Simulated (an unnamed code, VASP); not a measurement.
## Two plane-wave programs on SiO2

The input INCAR:

```
ALGO     = Normal         # electronic algorithm
EDIFF    = 1E-6           # SCF threshold, eV
ENCUT    = 910            # plane-wave cutoff, eV
GGA      = CA             # functional
GGA_COMPAT= F            
ISIF     = 2              # what is computed and relaxed
ISMEAR   = 0              # smearing method
LASPH    = T              # aspherical terms in the spheres
LCHARG   = F              # write CHGCAR
LREAL    = F              # projectors in reciprocal space
LWAVE    = F              # write WAVECAR
NBANDS   = 25             # bands
NELM     = 120            # most SCF steps
PREC     = Accurate       # precision mode
SIGMA    = 0.05           # smearing width, eV
```

The input KPOINTS:

```
k-points
0
Gamma
  6 6 8
```

Contents of POSCAR:

```
SiO2
1.0
    4.0554000000      0.0000000000      0.0000000000
    0.0000000000      4.0554000000      0.0000000000
    0.0000000000      0.0000000000      2.7891000000
Si O
2 4
Direct
    0.5000000000      0.5000000000      0.5000000000
    0.0000000000      0.0000000000      0.0000000000
    0.6944252994      0.6944252994      0.0000000000
    0.1944252994      0.8055747006      0.5000000000
    0.3055747006      0.3055747006      0.0000000000
    0.8055747006      0.1944252994      0.5000000000
```

Input for the unnamed code:

```yaml
crystal:
  lattice:
    - [4.0554, 0.0, 0.0]
    - [0.0, 4.0554, 0.0]
    - [0.0, 0.0, 2.7891]
  atoms:
    - { symbol: Si, position: [0.5, 0.5, 0.5] }
    - { symbol: Si, position: [0.0, 0.0, 0.0] }
    - { symbol: O, position: [0.6944252994, 0.6944252994, 0.0] }
    - { symbol: O, position: [0.1944252994, 0.8055747006, 0.5] }
    - { symbol: O, position: [0.3055747006, 0.3055747006, 0.0] }
    - { symbol: O, position: [0.8055747006, 0.1944252994, 0.5] }
basis:
  ecutwfc: 520.0
kpoints:
  mp_grid: { grid: [6, 6, 8] }
hamiltonian:
  xc: lda
  pseudopotentials: { kind: paw, paw: { folder: soft_1 } }
scf:
  occupations: { method: gaussian, width: 0.05 }
output:
  forces: true
  stress: true
  eigenvalues: true
```

Alike in both runs: task single point; functional LDA; k mesh 6 × 6 × 8; occupations gaussian, width 0.05 eV; no spin polarisation.

|  | VASP | unnamed code |
| --- | --- | --- |
| version | VASP 6.6.1 | unnamed code |
| potentials or method | VASP PAW LDA potentials, release 64 (Si, O_h), cutoff 910 eV | scalar-relativistic, plane waves, PAW |
| valence electrons in the cell | 32 | 32 |

The unnamed code gave:

```
gap on the k mesh at the Fermi level (eV) : 5.54
least direct gap on the mesh (eV)         : 5.54
rms of the force components (eV/Å)        : 0.172
```

Q: Estimate VASP's values.

A: gap on the k mesh at the Fermi level (eV): 5.51; least direct gap on the mesh (eV): 5.51; rms of the force components (eV/Å): 0.173.

LDA's correlation is that of Perdew and Zunger in VASP and of Perdew and Wang (1992) in the unnamed code. Atom by atom the forces differ by 0.001 eV/Å (rms over components).

Noted on VASP's run: the cutoff is short for stress, so the pressure is rough.

How long it took:

|  | unnamed code | VASP |
| --- | --- | --- |
| wall time | 4.5 s | not given |
| run on | 2 threads | 1 core |
| processor | Arm Neoverse N1 | AMD EPYC 9R45 (Zen 5) |
| launch command | `dft run input.yaml --threads 2 --pin off --max-ram 4096MiB --backend cpu --events-out ev --progress --plain --runs-dir out` | `mpirun -np 1 vasp_std > vasp.out` |

Each time is that of a single run on a host shared with other jobs, which can slow it. A time includes anything else that the run computed. The unnamed code was a development build.
